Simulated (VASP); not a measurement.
Wanted: the native input for a VASP 6.6.1 run.

```
Task                   : single point
Functional             : r2SCAN
Potentials or basis    : VASP PAW PBE potentials, release 64 (Al, Mn_pv)
Cutoff                 : 550 eV
k mesh                 : 7 × 7 × 7
Occupations            : fermi-dirac, width 0.1 eV
Spin                   : no spin polarisation
Dipole correction      : no
Further INCAR settings : ALGO = Normal; EDIFF = 1e-06; NBANDS = 56
```

The system is Mn3Al2.

```
CELL_PARAMETERS angstrom
2.57644 4.46252 0.00000
-2.57644 4.46252 0.00000
0.00000 -2.97501 4.68910
ATOMIC_POSITIONS crystal
Al 0.35229 0.35229 0.05687
Al 0.14771 0.14771 0.44313
Al 0.64771 0.64771 0.94313
Al 0.85229 0.85229 0.55687
Mn 0.55621 0.94379 0.75000
Mn 0.25000 0.55621 0.75000
Mn 0.94379 0.25000 0.75000
Mn 0.44379 0.05621 0.25000
Mn 0.75000 0.44379 0.25000
Mn 0.05621 0.75000 0.25000
```

These files were run (other wordings do the same):

POSCAR

```
Mn3Al2
1.0
    2.5764430000      4.4625210000      0.0000000000
   -2.5764430000      4.4625210000      0.0000000000
    0.0000000000     -2.9750140000      4.6890980000
Al Mn
4 6
Direct
    0.3522900000      0.3522900000      0.0568700000
    0.1477100000      0.1477100000      0.4431300000
    0.6477100000      0.6477100000      0.9431300000
    0.8522900000      0.8522900000      0.5568700000
    0.5562100000      0.9437900000      0.7500000000
    0.2500000000      0.5562100000      0.7500000000
    0.9437900000      0.2500000000      0.7500000000
    0.4437900000      0.0562100000      0.2500000000
    0.7500000000      0.4437900000      0.2500000000
    0.0562100000      0.7500000000      0.2500000000
```

INCAR.step1

```
SYSTEM = Mn3Al2
PREC = Accurate
ENCUT = 550
ISMEAR = -1
SIGMA = 0.1
LREAL = .False.
LASPH = .True.
NELM = 120
NBANDS = 56
GGA = PE
ALGO = Normal
EDIFF = 1E-5
LWAVE = .True.
LCHARG = .False.
GGA_COMPAT = .False.
```

INCAR.step2

```
SYSTEM = Mn3Al2
PREC = Accurate
ENCUT = 550
EDIFF = 1E-6
ISMEAR = -1
SIGMA = 0.1
LREAL = .False.
LASPH = .True.
NELM = 120
ALGO = Normal
ISIF = 2
LWAVE = .False.
LCHARG = .False.
METAGGA = R2SCAN
LMIXTAU = .True.
NBANDS = 56
ISTART = 1
GGA_COMPAT = .False.
```

KPOINTS

```
Automatic mesh
0
Gamma
  7 7 7
  0 0 0
```

Potentials or basis: VASP PAW PBE potentials, release 64 (Al, Mn_pv).

The run is started by

```console
$ cat potpaw_PBE.64/Al/POTCAR potpaw_PBE.64/Mn_pv/POTCAR > POTCAR
$ cp INCAR.step1 INCAR
$ mpirun -np 1 vasp_std > vasp.out
$ cp INCAR.step2 INCAR
$ mpirun -np 1 vasp_std > vasp.out
```

Results of the run:

The pressure is 76.0 GPa and the largest force is 1.430 eV/Å. The band gap on the k mesh is zero (bands 45 and 46 overlap by 0.20 eV).

Caveat: the cell stands under pressure; the PAW data sets were made with another functional, which shifts forces and pressure a little; the run has no spin polarisation.

Wall time 35 min on 1 thread of Intel Xeon 8259CL, on a shared host, peak memory 0.4 GiB.
